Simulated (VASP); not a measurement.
Write the native input for VASP 6.6.1 that does the following.

```
Task                   : single point
Functional             : PBE
Potentials or basis    : VASP PAW PBE potentials, release 64 (Sc_sv)
Cutoff                 : 500 eV
k mesh                 : 6 × 6 × 4
Occupations            : fermi-dirac, width 0.1 eV
Spin                   : no spin polarisation
Dipole correction      : no
Further INCAR settings : ALGO = Normal; EDIFF = 1e-06; NBANDS = 18
```

The structure of Sc lies in POSCAR:

```
Sc
1.0
    1.6506010000      2.8589190000      0.0000000000
   -1.6506010000      2.8589190000      0.0000000000
    0.0000000000      0.0000000000      5.2438760000
Sc
2
Direct
    0.3333300000      0.3333400000      0.2500000000
    0.6666600000      0.6666700000      0.7500000000
```

The input as run:

INCAR

```
SYSTEM = Sc
PREC = Accurate ; ENCUT = 500
EDIFF = 1E-6 ; ISMEAR = -1
SIGMA = 0.1 ; LREAL = .FALSE.
LASPH = .TRUE. ; NELM = 120
ALGO = Normal ; ISIF = 2
LWAVE = .FALSE. ; LCHARG = .TRUE.
GGA = PE ; LELF = .TRUE.
LVHAR = .TRUE. ; NBANDS = 18
GGA_COMPAT = .FALSE.
```

KPOINTS

```
Automatic mesh
0
G
  6 6 4
  0 0 0
```

Potentials or basis: VASP PAW PBE potentials, release 64 (Sc_sv).

The run is started by

```sh
$ cat potpaw_PBE.64/Sc_sv/POTCAR > POTCAR
$ mpirun -np 1 vasp_std > vasp.out
```

It gave:

* Pressure: -0.1 GPa
* Band gap on the k mesh: zero (bands 11 and 12 overlap by 1.37 eV)

Caveat: the k points lie up to 0.37 Å⁻¹ apart, too coarse for converged energies and pressures of a metal.

It took 18 s on 1 thread of Intel Xeon 8481C, with other jobs on the host, peak memory 0.17 GiB.
